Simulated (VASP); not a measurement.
# Si2Ni (fluorite type) (Fm-3m) in VASP: notebook

Runs on Si2Ni (fluorite type). Level: PBE. Tasks: single point, relaxation of cell and atoms.

Everything below comes from runs of VASP 6.6.1. Logs are shortened: lines on timing, memory, paths and dates and some standing lists are left out, and cuts for length are marked.

## (1) The cell of the first run

Symmetry: Fm-3m, No. 225, cubic system. The conventional cell has a = 5.053 Å, b = 5.053 Å, c = 5.053 Å, α = 90.00°, β = 90.00°, γ = 90.00°. Within 2.9 Å of Ni (site symmetry m-3m) lie 8 Si at 2.19 Å. Si (site symmetry -43m) has 4 Ni at 2.19 Å and 6 Si at 2.53 Å within 2.9 Å.

## (2) Single point, PBE

INCAR

```
  ALGO = Normal
  EDIFF = 1E-6
  ENCUT = 520
  GGA = PE
  ISIF = 2
  ISMEAR = -1
  LASPH = True
  LCHARG = False
  LREAL = False
  LWAVE = False
  NBANDS = 16
  NELM = 60
  PREC = Accurate
  SIGMA = 0.1
```

KPOINTS

```
k-points
0
Gamma
  11 11 11
```

POSCAR

```
Si2Ni
1.0
    0.0000000000      2.5262520053      2.5262520053
    2.5262520053      0.0000000000      2.5262520053
    2.5262520053      2.5262520053      0.0000000000
Ni Si
1 2
Direct
    0.0000000000      0.0000000000      0.0000000000
    0.2500000000      0.2500000000      0.2500000000
    0.7500000000      0.7500000000      0.7500000000
```

Potentials or basis: VASP PAW PBE potentials, release 64 (Ni, Si).

Started as:

```
$ cat potpaw_PBE.64/Ni/POTCAR potpaw_PBE.64/Si/POTCAR > POTCAR
$ mpirun -np 1 vasp_std > vasp.out
```

OUTCAR:

```text
EDIFF = 1E-6
   ENCUT = 520
   GGA = PE
   ISIF = 2
   ISMEAR = -1
   LASPH = True
   LREAL = False
   NELM = 60
   PREC = Accurate

 ion  position               nearest neighbor table
   1  0.000  0.000  0.000-   3 2.19   3 2.19   3 2.19   2 2.19   3 2.19   2 2.19   2 2.19   2 2.19

   2  0.250  0.250  0.250-   1 2.19   1 2.19   1 2.19   1 2.19   3 2.53   3 2.53   3 2.53   3 2.53
                             3 2.53   3 2.53
   3  0.750  0.750  0.750-   1 2.19   1 2.19   1 2.19   1 2.19   2 2.53   2 2.53   2 2.53   2 2.53
                             2 2.53   2 2.53

  LATTYP: Found a face centered cubic cell.
 ALAT       =     5.0525040106

  Lattice vectors:

 A1 = (   0.0000000000,   2.5262520053,   2.5262520053)
 A2 = (   2.5262520053,   0.0000000000,   2.5262520053)
 A3 = (   2.5262520053,   2.5262520053,   0.0000000000)

Analysis of symmetry for initial positions (statically):
=====================================================================
 Subroutine PRICEL returns:
 Original cell was already a primitive cell.

 Routine SETGRP: Setting up the symmetry group for a
 face centered cubic supercell.

 Subroutine GETGRP returns: Found 48 space group operations
 (whereof 48 operations were pure point group operations)
 out of a pool of 48 trial point group operations.

The static configuration has the point symmetry O_h .

Analysis of symmetry for dynamics (positions and initial velocities):
=====================================================================
 Subroutine PRICEL returns:
 Original cell was already a primitive cell.

 Routine SETGRP: Setting up the symmetry group for a
 face centered cubic supercell.

 Subroutine GETGRP returns: Found 48 space group operations
 (whereof 48 operations were pure point group operations)
 out of a pool of 48 trial point group operations.

The dynamic configuration has the point symmetry O_h .

 Subroutine INISYM returns: Found 48 space group operations
 (whereof 48 operations are pure point group operations),
 and found     1 'primitive' translations

----------------------------------------------------------------------------------------

                                     Primitive cell

  volume of cell :      32.2448

  direct lattice vectors                    reciprocal lattice vectors
     0.000000000  2.526252005  2.526252005    -0.197921664  0.197921664  0.197921664
     2.526252005  0.000000000  2.526252005     0.197921664 -0.197921664  0.197921664
     2.526252005  2.526252005  0.000000000     0.197921664  0.197921664 -0.197921664

  length of vectors
     3.572659848  3.572659848  3.572659848     0.342810378  0.342810378  0.342810378

  position of ions in fractional coordinates (direct lattice)
     0.000000000  0.000000000  0.000000000
     0.250000000  0.250000000  0.250000000
     0.750000000  0.750000000  0.750000000

  ion indices of the primitive-cell ions
   primitive index   ion index
                 1           1
                 2           2
                 3           3

----------------------------------------------------------------------------------------

 KPOINTS: k-points

Automatic generation of k-mesh.
 Grid dimensions read from file:
 generate k-points for:   11   11   11

 Generating k-lattice:

  Cartesian coordinates                     Fractional coordinates (reciprocal lattice)
    -0.017992879  0.017992879  0.017992879     0.090909091  0.000000000  0.000000000
     0.017992879 -0.017992879  0.017992879     0.000000000  0.090909091  0.000000000
     0.017992879  0.017992879 -0.017992879     0.000000000  0.000000000  0.090909091

  Length of vectors
     0.031164580  0.031164580  0.031164580

  Shift w.r.t. Gamma in fractional coordinates (k-lattice)
     0.000000000  0.000000000  0.000000000

 Subroutine IBZKPT returns following result:
 ===========================================

 Found     56 irreducible k-points:

 Following reciprocal coordinates:
            Coordinates               Weight
  0.000000  0.000000  0.000000      1.000000
  0.090909  0.000000  0.000000      8.000000
  0.181818  0.000000  0.000000      8.000000
  0.272727  0.000000  0.000000      8.000000
  0.363636  0.000000  0.000000      8.000000
  0.454545  0.000000  0.000000      8.000000
[... 16 lines left out ...]
 -0.272727  0.181818  0.000000     24.000000
 -0.181818  0.181818  0.000000     12.000000
 [... further k-points ...]
   k-points           NKPTS =     56   k-points in BZ     NKDIM =     56   number of bands    NBANDS=     16
   number of dos      NEDOS =    301   number of ions     NIONS =      3
   total plane-waves  NPLWV =  21952
   dimension x,y,z NGX =    28 NGY =   28 NGZ =   28
   dimension x,y,z NGXF=    56 NGYF=   56 NGZF=   56
   ions per type =               1   2
   NGX,Y,Z   is equivalent  to a cutoff of  13.03, 13.03, 13.03 a.u.
   NGXF,Y,Z  is equivalent  to a cutoff of  26.06, 26.06, 26.06 a.u.
 SYSTEM =  unknown system
   PREC   = accura    normal or accurate (medium, high low for compatibility)
   ISTART =      0    job   : 0-new  1-cont  2-samecut
   ICHARG =      2    charge: 1-file 2-atom 10-const
   ISPIN  =      1    spin polarized calculation?
   LNONCOLLINEAR =      F non collinear calculations
   LSORBIT =      F    spin-orbit coupling
   LASPH  =      T    aspherical Exc in radial PAW
   ENCUT  =  520.0 eV  38.22 Ry    6.18 a.u.   6.64  6.64  6.64*2*pi/ulx,y,z
   NELM   =     60;   NELMIN=  2; NELMDL= -5     # of ELM steps
   EDIFF  = 0.1E-05   stopping-criterion for ELM
   LREAL  =      F    real-space projection
   EDIFFG = 0.1E-04   stopping-criterion for IOM
   NSW    =      0    number of steps for IOM
   IBRION =     -1    ionic relax: 0-MD 1-quasi-New 2-CG
   NFREE  =      0    steps in history (QN), initial steepest desc. (CG)
   ISIF   =      2    stress and relaxation
   ISYM   =      2    0-nonsym 1-usesym 2-fastsym
   POTIM  = 0.5000    time-step for ionic-motion
   TEBEG  =    0.0;   TEEND  =   0.0 temperature during run
   PSTRESS=    0.0 pullay stress
   NELECT =      18.0000    total number of electrons
   NUPDOWN=      -1.0000    fix difference up-down
   EMIN   =  10.00;   EMAX   =-10.00  energy-range for DOS
   EFERMI =   0.00;   METHOD = LEGACY
   ISMEAR =    -1;   SIGMA  =   0.10  broadening in eV -4-tet -1-fermi 0-gaus
   EFERMI_NEDOS =   21; number of points for ismear=-14 and -15
   IALGO  =     38    algorithm
   IMIX   =      4    mixing-type and parameters
     AMIX     =   0.40;   BMIX     =  1.00
     AMIX_MAG =   1.60;   BMIX_MAG =  1.00
  volume/ion in A,a.u.               =      10.75        72.53
  Fermi-wavevector in a.u.,A,eV,Ry     =   1.347966  2.547287 24.721960  1.817013
  Thomas-Fermi vector in A             =   2.475674
   LORBIT       =      0    0 simple, 1 ext, 2 COOP (PROOUT), +10 PAW based schemes
   GGA     = PE    functional components
   LHFCALC =     F    Hartree Fock is set to
   AEXX    =    0.0000 exact exchange contribution
   IVDW    =     0    specifies the selected vdW correction
   LEPSILON=     F    determine dielectric tensor
   LRPA    =     F    only Hartree local field effects (RPA)
 non-spin polarized calculation
  energy-cutoff  :      520.00
  volume of cell :       32.24
 maximum number of plane-waves:       893
   NGX = 13   NGY = 13   NGZ = 13

 number of electron      17.9999989 magnetization

 Free energy of the ion-electron system (eV)
  ---------------------------------------------------
  ext. energy  EPLUGINS =         0.00000000
  ---------------------------------------------------
  free energy    TOTEN  =       -16.26441560 eV

  energy without entropy =      -16.23906250  energy(sigma->0) =      -16.25173905

 E-fermi :  13.9629     XC(G=0): -12.5485

 val. band max:       13.9543829633   @ k =   0.3636   0.2727   0.0000
 cond. band min:      13.9899133418   @ k =  -0.4545   0.3636   0.0000
 fundamental gap:      0.0355303785
 Fermi energy:        13.9628600767

 k-point     1 :       0.0000    0.0000    0.0000
  band No.  band energies     occupation
      1      -2.1929      2.00000
      2       7.0500      2.00000
      3       7.0500      2.00000
      4       7.0500      2.00000
      5       8.9349      2.00000
      6       8.9349      2.00000
[... 8 lines left out ...]
     15      19.0059      0.00000
     16      19.0059      0.00000

 k-point     2 :       0.0909    0.0000    0.0000
  band No.  band energies     occupation
      1      -2.0502      2.00000
      2       6.8542      2.00000
      3       7.0958      2.00000
      4       7.0958      2.00000
      5       8.9065      2.00000
      6       8.9065      2.00000
[... 8 lines left out ...]
     15      18.2280      0.00000
     16      18.7597      0.00000

 k-point     3 :       0.1818    0.0000    0.0000
  band No.  band energies     occupation
      1      -1.6254      2.00000
      2       6.2673      2.00000
      3       7.2152      2.00000
      4       7.2152      2.00000
      5       8.8547      2.00000
      6       8.8547      2.00000
[... 8 lines left out ...]
     15      18.2423      0.00000
     16      19.6013      0.00000

 k-point     4 :       0.2727    0.0000    0.0000
  band No.  band energies     occupation
      1      -0.9292      2.00000
      2       5.2900      2.00000
      3       7.3524      2.00000
      4       7.3524      2.00000
      5       8.8640      2.00000
      6       8.8640      2.00000
[... 8 lines left out ...]
     15      19.6636      0.00000
     16      21.2600      0.00000
[... 324 lines left out ...]
 k-point    22 :      -0.3636    0.1818    0.0000
  band No.  band energies     occupation
      1       1.2319      2.00000
      2       3.4385      2.00000
      3       6.6135      2.00000
      4       7.7819      2.00000
      5       8.4973      2.00000
      6       8.6972      2.00000
[... 8 lines left out ...]
     15      21.8960      0.00000
     16      22.6449      0.00000

 k-point    23 :      -0.2727    0.1818    0.0000
  band No.  band energies     occupation
      1       0.1588      2.00000
      2       4.6431      2.00000
      3       6.6209      2.00000
      4       7.8258      2.00000
      5       8.4213      2.00000
      6       9.0831      2.00000
[... 8 lines left out ...]
     15      20.7188      0.00000
     16      23.7225      0.00000

 k-point    24 :      -0.1818    0.1818    0.0000
  band No.  band energies     occupation
      1      -0.6973      2.00000
      2       5.4930      2.00000
      3       6.8377      2.00000
      4       7.6341      2.00000
      5       8.4647      2.00000
      6       9.1103      2.00000
[... 8 lines left out ...]
     15      20.6025      0.00000
     16      23.0222      0.00000

 [... further k-points ...]

------------------------ aborting loop because EDIFF is reached ----------------------------------------

  FORCE on cell =-STRESS in cart. coord.  units (eV):
  Direction    XX          YY          ZZ          XY          YZ          ZX
  --------------------------------------------------------------------------------------
  -------------------------------------------------------------------------------------
  Total       10.9812523     10.9812523     10.9812523     -0.0000000      0.0000000      0.0000000
  in kB      545.6352774    545.6352774    545.6352774     -0.0000000      0.0000000      0.0000000
  external PRESSURE =     545.6352774 kB  Pullay stress =       0.0000000 kB

 VOLUME and BASIS-vectors are now :
 -----------------------------------------------------------------------------
  energy-cutoff  :      520.00
  volume of cell :       32.24
      direct lattice vectors                 reciprocal lattice vectors
     0.000000000  2.526252005  2.526252005    -0.197921664  0.197921664  0.197921664
     2.526252005  0.000000000  2.526252005     0.197921664 -0.197921664  0.197921664
     2.526252005  2.526252005  0.000000000     0.197921664  0.197921664 -0.197921664

 POSITION                                       TOTAL-FORCE (eV/Angst)
 -----------------------------------------------------------------------------------
      0.00000      0.00000      0.00000        -0.000000      0.000000      0.000000
      1.26313      1.26313      1.26313         0.000000      0.000000      0.000000
      3.78938      3.78938      3.78938        -0.000000     -0.000000     -0.000000
 -----------------------------------------------------------------------------------
    total drift:                               -0.000000     -0.000000      0.000000

  FREE ENERGIE OF THE ION-ELECTRON SYSTEM (eV)
  ---------------------------------------------------
  free  energy   TOTEN  =       -16.2644155971 eV

  energy  without entropy=      -16.2390625012  energy(sigma->0) =      -16.25173905
```

Wall time 18 s (1 thread of Intel Xeon 6975P-C (Granite Rapids), shared host); peak memory 0.17 GiB.

What came out:

| Quantity | Value |
| --- | --- |
| Free energy | -16.2644 eV |
| Pressure | 54.6 GPa |
| Band gap on the k mesh | zero (bands 9 and 10 overlap by 1.92 eV) |

Levels at points of the mesh, in eV from the Fermi level:
| k point | band 7 | band 8 | band 9 | band 10 | band 11 | band 12 |
| --- | --- | --- | --- | --- | --- | --- |
| (0.00, 0.00, 0.00) | 1.28 | 1.62 | 1.62 | 1.62 | 1.78 | 1.78 |

Caveat: the cell stands under pressure. Spin polarisation is off, so any magnetic state and its effect on volume and gap are missing.

## (3) Single point, PBE

INCAR

```
PREC     = Accurate       # precision mode
ENCUT    = 520            # plane-wave cutoff, eV
EDIFF    = 1E-6           # SCF threshold, eV
ISMEAR   = -1             # smearing method
SIGMA    = 0.1            # smearing width, eV
LREAL    = False          # projectors in reciprocal space
LASPH    = True           # aspherical terms in the spheres
NELM     = 80             # most SCF steps
ALGO     = Normal         # electronic algorithm
ISIF     = 2              # what is computed and relaxed
LWAVE    = False          # write WAVECAR
LCHARG   = False          # write CHGCAR
GGA      = PE             # functional
NBANDS   = 16             # bands
```

KPOINTS

```
regular mesh
0
Gamma
  11 11 11
```

POSCAR

```
Si2Ni
1.0
    0.0000000000      2.5259695557      2.5259695557
    2.5259695557      0.0000000000      2.5259695557
    2.5259695557      2.5259695557      0.0000000000
Ni Si
1 2
Direct
    0.0000000000      0.0000000000      0.0000000000
    0.2500000000      0.2500000000      0.2500000000
    0.7500000000      0.7500000000      0.7500000000
```

Potentials or basis: VASP PAW PBE potentials, release 64 (Ni, Si).

Started as:

```
$ cat potpaw_PBE.64/Ni/POTCAR potpaw_PBE.64/Si/POTCAR > POTCAR
$ mpirun -np 1 vasp_std > vasp.out
```

Wall time 14 s (1 thread of Intel Xeon 6975P-C (Granite Rapids), shared host); peak memory 0.17 GiB.

It converged, with:

```yaml
Free_energy: -16.2607 eV
Pressure: 54.7 GPa
Band_gap_on_the_k_mesh: zero (bands 9 and 10 overlap by 1.92 eV)
```

Levels at points of the mesh, in eV from the Fermi level:
```tsv
k point	band 5	band 6	band 7	band 8	band 9	band 10	band 11	band 12	band 13	band 14
(0.00, 0.00, 0.00)	-5.03	-5.03	1.28	1.61	1.61	1.61	1.78	1.78	1.78	5.04
```

Caveat: the cell stands under pressure.

## (4) Relaxation of cell and atoms, PBE, target pressure 55 GPa, at which the enthalpy is minimised

INCAR

```
SYSTEM = Si2Ni
PREC = Accurate ; ENCUT = 600
EDIFF = 1E-6 ; ISMEAR = -1
SIGMA = 0.1 ; LREAL = .FALSE.
LASPH = .TRUE. ; NELM = 60
ALGO = Normal ; ISIF = 3
LWAVE = .FALSE. ; LCHARG = .FALSE.
GGA = PE ; IBRION = 2
NSW = 60 ; EDIFFG = -0.005
PSTRESS = 550.0
```

KPOINTS

```
Automatic mesh
0
G
  11 11 11
  0 0 0
```

POSCAR

```
Si2Ni
1.0
    0.0000000000      2.5272167572      2.5272167572
    2.5272167572      0.0000000000      2.5272167572
    2.5272167572      2.5272167572      0.0000000000
Ni Si
1 2
Direct
    0.0000000000      0.0000000000      0.0000000000
    0.2500000000      0.2500000000      0.2500000000
    0.7500000000      0.7500000000      0.7500000000
```

Started as:

```
$ cat potpaw_PBE.64/Ni/POTCAR potpaw_PBE.64/Si/POTCAR > POTCAR
$ mpirun -np 1 vasp_std > vasp.out
```

Run time: 32 s. Hardware: 1 thread of Intel Xeon 6975P-C (Granite Rapids), shared host; peak memory 0.19 GiB.

The run converged. Its results:

- Free energy: -16.2501 eV
- Relaxed volume: 10.73 Å³/atom
- Relaxed cell: a = 3.571 Å, b = 3.571 Å, c = 3.571 Å, α = 60.00°, β = 60.00°, γ = 60.00°
- Space group after relaxing (to 0.1 Å): Fm-3m (No. 225)
- Energy change on relaxing (the run minimises the enthalpy): +9.0 meV/atom
- Ionic steps: 3
- Pressure after relaxing: 54.9 GPa
- Band gap on the k mesh: zero (bands 9 and 10 overlap by 1.92 eV)

The path:
| step | energy change (eV) | largest force (eV/Å) | pressure (GPa) | volume (Å³) |
| --- | --- | --- | --- | --- |
| 1 | 0.0000 | 0.0000 | 54.16 | 32.28 |
| 2 | 0.0914 | 0.0000 | 57.26 | 32.02 |
| 3 | 0.0270 | 0.0000 | 54.94 | 32.20 |

Final structure:
```cif
data_structure
_symmetry_space_group_name_H-M 'P 1'
_symmetry_Int_Tables_number 1
_cell_length_a 3.5711
_cell_length_b 3.5711
_cell_length_c 3.5711
_cell_angle_alpha 60.000
_cell_angle_beta 60.000
_cell_angle_gamma 60.000
_cell_volume 32.20
loop_
_atom_site_label
_atom_site_type_symbol
_atom_site_fract_x
_atom_site_fract_y
_atom_site_fract_z
_atom_site_occupancy
Ni1 Ni 0.00000 0.00000 0.00000 1
Si1 Si 0.25000 0.25000 0.25000 1
Si2 Si 0.75000 0.75000 0.75000 1
```

Levels at points of the mesh, in eV from the Fermi level:
```tsv
k point	band 6	band 7	band 8	band 9	band 10	band 11	band 12	band 13
(0.00, 0.00, 0.00)	-5.04	1.29	1.61	1.61	1.61	1.78	1.78	1.78
```

Caveat: the cell is relaxed towards a set pressure, so the run minimises the enthalpy, not the energy. Spin polarisation is off, so any magnetic state and its effect on volume and gap are missing.

[end of part 1 of 2]

The gap in the log of VASP goes by the Fermi energy; the results here count the filled bands.